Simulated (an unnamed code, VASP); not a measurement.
## CaO: VASP beside the unnamed code

```
CELL_PARAMETERS angstrom
0.00000 2.42232 2.42232
2.42232 0.00000 2.42232
2.42232 2.42232 0.00000
ATOMIC_POSITIONS crystal
Ca 0.00000 0.00000 0.00000
O 0.50000 0.50000 0.50000
```

Alike in both runs: task single point; functional LDA; k mesh 8 × 8 × 8; occupations gaussian, width 0.02 eV; no spin polarisation.

```csv
,VASP,unnamed code
version,VASP 6.6.1,unnamed code
potentials or method,"VASP PAW LDA potentials, release 64 (Ca_sv, O), cutoff 600 eV","scalar-relativistic, plane waves, PAW"
valence electrons in the cell,16,16
```

```csv
,VASP,unnamed code,unnamed code less VASP
gap on the k mesh at the Fermi level (eV),3.47,3.49,+0.024
least direct gap on the mesh (eV),3.85,3.88,+0.025
pressure (GPa),-8.6,-9.2,-0.62
```

LDA's correlation is that of Perdew and Zunger in VASP and of Perdew and Wang (1992) in the unnamed code.

Time and hardware:

|  | VASP | unnamed code |
| --- | --- | --- |
| wall time | not given | 0.38 s |
| run on | 1 core | 4 threads |
| processor | Intel Xeon 8259CL | Arm Neoverse V1 |
| launch command | `mpirun -np 1 vasp_std > vasp.out` | `dft run input.yaml --threads 4 --pin off --max-ram 10240MiB --backend cpu --events-out ev --progress --plain --runs-dir out` |

Each run was timed once on a host shared with other jobs, which can slow it. A run may also have computed things that aren't shown. The unnamed code was a development build.
